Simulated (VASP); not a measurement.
Set up this calculation in VASP 6.6.1, as the native input.

```
Task                   : single point
Functional             : PBE
Potentials or basis    : VASP PAW PBE potentials, release 64 (Hf_pv, N)
Cutoff                 : 520 eV
k mesh                 : 2 × 2 × 2
Occupations            : methfessel-paxton, width 0.1 eV
Spin                   : no spin polarisation
Dipole correction      : no
Further INCAR settings : LREAL = Auto; ALGO = Normal; EDIFF = 1e-06; NBANDS = 206
```

The structure of Hf36N (a cell with a defect) lies in POSCAR:

```
Hf36N
1.0
    9.6169400392      0.0000000000      0.0000000000
   -4.8084700196      8.3285143807      0.0000000000
    0.0000000000      0.0000000000     10.1215442000
Hf N
36 1
Direct
    0.1097235870      0.2211858591      0.1248661901
    0.2228042213      0.1130942375      0.3738558901
    0.1131437623      0.2228613125      0.6270041081
    0.2210048162      0.1094443098      0.8759040639
    0.1097152971      0.5553005960      0.1262324102
    0.2227673795      0.4422796391      0.3738798501
    0.1098164016      0.5555971712      0.6274317952
    0.2210414799      0.4441531116      0.8759183721
    0.1096777163      0.8870632307      0.1261583668
    0.2209544632      0.7767763557      0.3750325836
    0.1097603627      0.8867706807      0.6273712463
    0.2218655007      0.7772367857      0.8759131741
    0.4440831796      0.2209754797      0.1248219523
    0.5554503719      0.1097126290      0.3734639579
    0.4423875958      0.2229580094      0.6269331196
    0.5553835505      0.1098292561      0.8745767690
    0.4440266744      0.5557748810      0.1248088236
    0.5519190479      0.4423279286      0.3736994027
    0.4424230221      0.5520162670      0.6269155240
    0.5555439018      0.4441020057      0.8759588641
    0.4434030935      0.8880958136      0.1249636168
    0.5554266783      0.7783674823      0.3733870159
    0.4441785148      0.8883939953      0.6257233186
    0.5553841979      0.7781913568      0.8745672144
    0.7771703180      0.2219557768      0.1250117379
    0.8868554151      0.1097569502      0.3733330345
    0.7768742763      0.2208946709      0.6256841001
    0.8870111745      0.1098705150      0.8747349814
    0.7782798132      0.5555422396      0.1260708010
    0.8883518924      0.4443411668      0.3751685167
    0.7782640011      0.5554517472      0.6273586195
    0.8879176688      0.4433696792      0.8758040235
    0.7771671549      0.8879096080      0.1249419767
    0.8883609014      0.7767458430      0.3751207923
    0.7768260432      0.8885736711      0.6256357154
    0.8878956348      0.7772680369      0.8757257615
    0.3325684898      0.3325839163      0.5003702388
```

One way to write it, as run:

INCAR

```
PREC = Accurate ; ENCUT = 520
EDIFF = 1E-6 ; ISMEAR = 1
SIGMA = 0.1 ; LREAL = Auto
LASPH = True ; NELM = 80
ALGO = Normal ; ISIF = 2
LWAVE = False ; LCHARG = True
GGA = PE ; LELF = True
LVHAR = True ; NBANDS = 206
LUSENCCL = False
```

KPOINTS

```
regular mesh
0
Gamma
  2 2 2
```

Potentials or basis: VASP PAW PBE potentials, release 64 (Hf_pv, N).

Run with:

```sh
$ cat potpaw_PBE.64/Hf_pv/POTCAR potpaw_PBE.64/N/POTCAR > POTCAR
$ mpirun -np 1 vasp_std > vasp.out
```

It gave:

- Pressure: 0.2 GPa
- Largest force: 0.071 eV/Å
- Band gap on the k mesh: zero (an odd number of electrons rules out a gap without spin polarisation)

Caveat: the k points lie up to 0.38 Å⁻¹ apart, too coarse for converged energies and pressures of a metal; spin-orbit coupling is left out, which moves the levels of the heavy elements.

Run time: 7.7 min on 1 × NVIDIA H100 80GB with 1 thread of AMD EPYC 7R13 Processor (Zen 3) (shared host), peak memory 2.1 GiB.
